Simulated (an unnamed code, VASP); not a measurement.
BeS: VASP beside the unnamed code

```
CELL_PARAMETERS angstrom
-1.77520 1.77520 5.95150
1.77520 -1.77520 5.95150
1.77520 1.77520 -5.95150
ATOMIC_POSITIONS crystal
Be 0.19546 0.19546 0.00000
Be 0.94546 0.44546 0.50000
S 0.36508 0.36508 0.00000
S 0.11508 0.61508 0.50000
```

Alike in both runs: functional PBE; k mesh 12 × 12 × 12; occupations gaussian, width 0.02 eV; no spin polarisation.

The unnamed code relaxed the structure, and its values are those at the end. VASP's run is a single point on that final structure, the one shown.

|  | VASP | unnamed code |
| --- | --- | --- |
| version | VASP 6.6.1 | unnamed code |
| potentials or method | VASP PAW PBE potentials, release 64 (Be, S) | scalar-relativistic, plane waves, PAW |
| plane-wave cutoff (eV) | 520 | 420 |
| valence electrons in the cell | 16 | 16 |

|  | VASP | unnamed code | unnamed code less VASP |
| --- | --- | --- | --- |
| gap on the k mesh at the Fermi level (eV) | 1.76 | 1.74 | -0.019 |
| least direct gap on the mesh (eV) | 2.95 | 2.93 | -0.018 |
| pressure (GPa) | 0.0 | 0.0 | +0.02 |
| rms of the force components (eV/Å) | 0.005 | 0.004 | -0.0011 |

Time and hardware:

|  | VASP | unnamed code |
| --- | --- | --- |
| wall time | not given | 51 s |
| run on | 1 core | 1 thread |
| processor | Intel Xeon Platinum 8259CL (Skylake/Cascade Lake) | Intel Xeon Platinum 8488C (Sapphire Rapids) |
| launch command | `mpirun -np 1 vasp_std > vasp.out` | `dft run input.yaml --threads 1 --pin off --max-ram 2560MiB --backend cpu --events-out ev --progress --plain --runs-dir out` |

Each run was timed once on a host shared with other jobs, which can slow it. The unnamed code's time covers its whole relaxation, of 3 steps. The unnamed code was a development build.
